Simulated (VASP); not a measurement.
# SiC (wurtzite type) (P6_3mc) in VASP: relaxation of cell and atoms with r2SCAN

Aim: the relaxation of cell and atoms of SiC (wurtzite type) with r2SCAN.

Everything below comes from runs of VASP 6.6.1. Logs are shortened: lines on timing, memory, paths and dates and some standing lists are left out, and cuts for length are marked.

## 1. The cell of the first run

The structure is hexagonal, space group P6_3mc (No. 186). Conventional cell: a = 3.060 Å, b = 3.060 Å, c = 4.988 Å, α = 90.00°, β = 90.00°, γ = 120.00°. Si (site symmetry 3m) has 4 C at 1.87 to 1.88 Å within 2.5 Å. Within 2.5 Å of C (site symmetry 3m) lie 4 Si at 1.87 to 1.88 Å.

## 2. Relaxation of cell and atoms, r2SCAN

POSCAR

```
SiC
1.0
    3.0603147428      0.0000000000      0.0000000000
   -1.5301573714      2.6503103108      0.0000000000
    0.0000000000      0.0000000000      4.9883130308
Si C
2 2
Direct
    0.3333333333      0.6666666667      0.0000000000
    0.6666666667      0.3333333333      0.5000000000
    0.3333333333      0.6666666667      0.3760000000
    0.6666666667      0.3333333333      0.8760000000
```

INCAR.step1

```
ALGO = Normal
EDIFF = 1E-5
EDIFFG = -0.005
ENCUT = 660
GGA = PE
GGA_COMPAT = False
IBRION = 2
ISIF = 3
ISMEAR = -1
LASPH = True
LCHARG = False
LREAL = False
LWAVE = True
NELM = 120
NELMIN = 4
NSW = 100
PREC = Accurate
SIGMA = 0.02
```

INCAR.step2

```
ALGO = Normal
EDIFF = 1E-7
EDIFFG = -0.005
ENCUT = 660
GGA_COMPAT = False
IBRION = 2
ISIF = 3
ISMEAR = -1
ISTART = 1
LASPH = True
LCHARG = False
LMIXTAU = True
LREAL = False
LWAVE = False
METAGGA = R2SCAN
NELM = 120
NELMIN = 4
NSW = 60
PREC = Accurate
SIGMA = 0.02
```

KPOINTS

```
k-points
0
Gamma
  12 12 7
```

Potentials or basis: VASP PAW PBE potentials, release 64 (Si, C).

Run with:

```sh
> cat potpaw_PBE.64/Si/POTCAR potpaw_PBE.64/C/POTCAR > POTCAR
> cp INCAR.step1 INCAR
> mpirun -np 1 vasp_std > vasp.out
> cp INCAR.step2 INCAR
> mpirun -np 1 vasp_std > vasp.out
```

OUTCAR:

```text
EDIFF = 1E-7
   EDIFFG = -0.005
   ENCUT = 660
   IBRION = 2
   ISIF = 3
   ISMEAR = -1
   ISTART = 1
   LASPH = True
   LREAL = False
   METAGGA = R2SCAN
   NELM = 120
   NELMIN = 4
   NSW = 60
   PREC = Accurate

 ion  position               nearest neighbor table
   1  0.333  0.667  0.000-   4 1.87   4 1.87   4 1.87   3 1.88   2 3.06   2 3.06   2 3.06   2 3.06
                             2 3.06   2 3.06
   2  0.667  0.333  0.500-   3 1.87   3 1.87   3 1.87   4 1.88   1 3.06   1 3.06   1 3.06   1 3.06
                             1 3.06   1 3.06
   3  0.333  0.667  0.376-   2 1.87   2 1.87   2 1.87   1 1.88
   4  0.667  0.333  0.876-   1 1.87   1 1.87   1 1.87   2 1.88

  LATTYP: Found a hexagonal cell.
 ALAT       =     3.0603147428
 C/A-ratio  =     1.6300000000

  Lattice vectors:

 A1 = (   3.0603147428,   0.0000000000,   0.0000000000)
 A2 = (  -1.5301573714,   2.6503103108,   0.0000000000)
 A3 = (   0.0000000000,   0.0000000000,   4.9883130308)

Analysis of symmetry for initial positions (statically):
=====================================================================
 Subroutine PRICEL returns:
 Original cell was already a primitive cell.

 Routine SETGRP: Setting up the symmetry group for a
 hexagonal supercell.

 Subroutine GETGRP returns: Found 12 space group operations
 (whereof  6 operations were pure point group operations)
 out of a pool of 24 trial point group operations.

The static configuration has the point symmetry C_3v.
 The point group associated with its full space group is C_6v.

Analysis of symmetry for dynamics (positions and initial velocities):
=====================================================================
 Subroutine PRICEL returns:
 Original cell was already a primitive cell.

 Routine SETGRP: Setting up the symmetry group for a
 hexagonal supercell.

 Subroutine GETGRP returns: Found 12 space group operations
 (whereof  6 operations were pure point group operations)
 out of a pool of 24 trial point group operations.

The dynamic configuration has the point symmetry C_3v.
 The point group associated with its full space group is C_6v.

 Subroutine INISYM returns: Found 12 space group operations
 (whereof  6 operations are pure point group operations),
 and found     1 'primitive' translations

----------------------------------------------------------------------------------------

                                     Primitive cell
[... 115 lines left out ...]
     AMIX_MAG =   1.60;   BMIX_MAG =  1.00
  volume/ion in A,a.u.               =      10.11        68.26
  Fermi-wavevector in a.u.,A,eV,Ry     =   1.201644  2.270779 19.646124  1.443949
  Thomas-Fermi vector in A             =   2.337448
   LORBIT       =      0    0 simple, 1 ext, 2 COOP (PROOUT), +10 PAW based schemes
   METAGGA = R2SCAN    functional components
   LHFCALC =     F    Hartree Fock is set to
   AEXX    =    0.0000 exact exchange contribution
   IVDW    =     0    specifies the selected vdW correction
   LEPSILON=     F    determine dielectric tensor
   LRPA    =     F    only Hartree local field effects (RPA)
 conjugate gradient relaxation of ions
 non-spin polarized calculation
  energy-cutoff  :      660.00
  volume of cell :       40.46
 maximum number of plane-waves:      1578
 NGX is ok and might be reduce to    28

--------------------------------------- Ionic step        1  -------------------------------------------

 number of electron      16.0000001 magnetization

 Free energy of the ion-electron system (eV)
  ---------------------------------------------------
  ext. energy  EPLUGINS =         0.00000000
  ---------------------------------------------------
  free energy    TOTEN  =       -38.63161371 eV

  energy without entropy =      -38.63161371  energy(sigma->0) =      -38.63161371

------------------------ aborting loop because EDIFF is reached ----------------------------------------

  FORCE on cell =-STRESS in cart. coord.  units (eV):
  Direction    XX          YY          ZZ          XY          YZ          ZX
  --------------------------------------------------------------------------------------
  -------------------------------------------------------------------------------------
  Total        0.8441692      0.8441692      1.8833140      0.0000000      0.0000000     -0.0000000
  in kB       33.4290131     33.4290131     74.5790417      0.0000000      0.0000000     -0.0000000
  external PRESSURE =      47.1456893 kB  Pullay stress =       0.0000000 kB
[... 253 lines left out ...]
--------------------------------------- Ionic step        8  -------------------------------------------

 number of electron      16.0000000 magnetization

 Free energy of the ion-electron system (eV)
  ---------------------------------------------------
  ext. energy  EPLUGINS =         0.00000000
  ---------------------------------------------------
  free energy    TOTEN  =       -38.64576843 eV

  energy without entropy =      -38.64576843  energy(sigma->0) =      -38.64576843

 E-fermi :   8.6029     XC(G=0): -11.9367

 val. band max:        8.1640458225   @ k =   0.0000   0.0000   0.0000
 cond. band min:      10.8215885296   @ k =   0.3333   0.3333   0.0000
 fundamental gap:      2.6575427071
 Fermi energy:         8.6029157635

 k-point     1 :       0.0000    0.0000    0.0000
  band No.  band energies     occupation
      1      -8.2041      2.00000
      2      -4.5706      2.00000
      3      -0.8376      2.00000
      4       6.7780      2.00000
      5       6.7780      2.00000
      6       8.0503      2.00000
      7       8.1640      2.00000
      8       8.1640      2.00000
      9      13.5608      0.00000
     10      14.9596      0.00000
     11      15.3680      0.00000
     12      15.3680      0.00000
[... 331 lines left out ...]
 k-point    24 :       0.3333    0.0000    0.1429
  band No.  band energies     occupation
      1      -6.1970      2.00000
      2      -3.4886      2.00000
      3       0.5387      2.00000
      4       2.1836      2.00000
      5       3.2684      2.00000
      6       5.1497      2.00000
      7       6.4600      2.00000
      8       7.0561      2.00000
      9      12.0290      0.00000
     10      13.2008      0.00000
     11      15.7423      0.00000
     12      16.4696      0.00000

 [... further k-points ...]

------------------------ aborting loop because EDIFF is reached ----------------------------------------

  FORCE on cell =-STRESS in cart. coord.  units (eV):
  Direction    XX          YY          ZZ          XY          YZ          ZX
  --------------------------------------------------------------------------------------
  -------------------------------------------------------------------------------------
  Total       -0.0000094     -0.0000094      0.0002325     -0.0000000      0.0000000      0.0000000
  in kB       -0.0003645     -0.0003645      0.0090256     -0.0000000      0.0000000      0.0000000
  external PRESSURE =       0.0027655 kB  Pullay stress =       0.0000000 kB
[... 19 lines left out ...]
  FREE ENERGIE OF THE ION-ELECTRON SYSTEM (eV)
  ---------------------------------------------------
  free  energy   TOTEN  =       -38.6457684350 eV

  energy  without entropy=      -38.6457684350  energy(sigma->0) =      -38.64576843

 reached required accuracy - stopping structural energy minimisation
```

OUTCAR.step1:

```text
EDIFF = 1E-5
   EDIFFG = -0.005
   ENCUT = 660
   GGA = PE
   IBRION = 2
   ISIF = 3
   ISMEAR = -1
   LASPH = True
   LREAL = False
[... 854 lines left out ...]
  -------------------------------------------------------------------------------------
  Total       -0.0002512     -0.0002512     -0.0009120      0.0000000      0.0000000      0.0000000
  in kB       -0.0095899     -0.0095899     -0.0348198      0.0000000      0.0000000      0.0000000
  external PRESSURE =      -0.0179999 kB  Pullay stress =       0.0000000 kB
[... 19 lines left out ...]
  FREE ENERGIE OF THE ION-ELECTRON SYSTEM (eV)
  ---------------------------------------------------
  free  energy   TOTEN  =       -30.1148608118 eV

  energy  without entropy=      -30.1148608118  energy(sigma->0) =      -30.11486081

 reached required accuracy - stopping structural energy minimisation
```

Run time: 33 min. Hardware: 1 thread of Oxide Virtual Turin-like, shared host; peak memory 0.17 GiB.

What came out:

```
Free energy                           : -38.6458 eV
Relaxed volume                        : 10.32 Å³/atom
Relaxed cell                          : a = 3.074 Å, b = 3.074 Å, c = 5.045 Å, α = 90.00°, β = 90.00°, γ = 120.00°
Space group after relaxing (to 0.1 Å) : P6_3mc (No. 186)
Energy gained by relaxing             : 3.5 meV/atom
Ionic steps                           : 8
Pressure after relaxing               : 0.0 GPa
Band gap on the k mesh                : 2.66 eV (least direct gap 4.49 eV)
```

Step by step:
```
step  energy change (eV)  largest force (eV/Å)  pressure (GPa)  volume (Å³)
   1              0.0000                0.0520            4.71        40.46
   2              0.0032                0.1399           -4.91        42.22
   3             -0.0139                0.0526           -0.05        41.28
   4             -0.0139                0.0508            0.04        41.27
   5             -0.0141                0.0204            0.00        41.27
   6             -0.0141                0.0059            0.01        41.27
   7             -0.0141                0.0047           -0.01        41.28
   8             -0.0142                0.0000            0.00        41.27
```

Final structure:
```cif
data_structure
_symmetry_space_group_name_H-M 'P 1'
_symmetry_Int_Tables_number 1
_cell_length_a 3.0735
_cell_length_b 3.0735
_cell_length_c 5.0453
_cell_angle_alpha 90.000
_cell_angle_beta 90.000
_cell_angle_gamma 120.000
_cell_volume 41.27
loop_
_atom_site_label
_atom_site_type_symbol
_atom_site_fract_x
_atom_site_fract_y
_atom_site_fract_z
_atom_site_occupancy
Si1 Si 0.33333 0.66667 0.00010 1
Si2 Si 0.66667 0.33333 0.50010 1
C1 C 0.33333 0.66667 0.37590 1
C2 C 0.66667 0.33333 0.87590 1
```

Caveat: the PAW data sets were made with another functional, which shifts forces and pressure a little. A k mesh can miss the band edges.
